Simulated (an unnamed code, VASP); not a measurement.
Two plane-wave programs on TlCl

```xyz
2
Lattice="3.8633 0.0000 0.0000 0.0000 3.8633 0.0000 0.0000 0.0000 3.8633" Properties=species:S:1:pos:R:3 pbc="T T T"
Tl    0.0000    0.0000    0.0000
Cl    1.9317    1.9317    1.9317
```

Alike in both runs: task relaxation of cell and atoms; functional r2SCAN; k mesh 6 × 6 × 6; occupations gaussian, width 0.02 eV; no spin polarisation.

|  | VASP | unnamed code |
| --- | --- | --- |
| version | VASP 6.6.1 | unnamed code |
| potentials or method | VASP PAW PBE potentials, release 64 (Tl_d, Cl), cutoff 550 eV | scalar-relativistic, plane waves, PAW |
| valence electrons in the cell | 20 | 20 |

```csv
,VASP,unnamed code,unnamed code less VASP
"gap on the k mesh at the Fermi level, each at its own relaxed structure (eV)",2.51,2.51,-0.003
relaxed volume (Å³/atom),28.22,28.27,+0.050
relaxed cell length with the largest relative difference (Å),3.836,3.838,+0.0023
```

VASP's potentials were made for PBE, not for r2SCAN.

Neither program's run includes spin-orbit coupling.

How long it took:

|  | VASP | unnamed code |
| --- | --- | --- |
| wall time | not given | 6 s |
| run on | 1 core | 1 thread |
| processor | Intel Xeon 8259CL | virtual AMD Turin (Zen 5) |
| launch command | `mpirun -np 1 vasp_std > vasp.out` | `dft run input.yaml --threads 1 --pin off --max-ram 2560MiB --backend cpu --events-out ev --progress --plain --runs-dir out` |

Each run was timed once on a shared host, so it is rough. The unnamed code's time covers its whole relaxation, of 4 steps. The unnamed code was a development build.
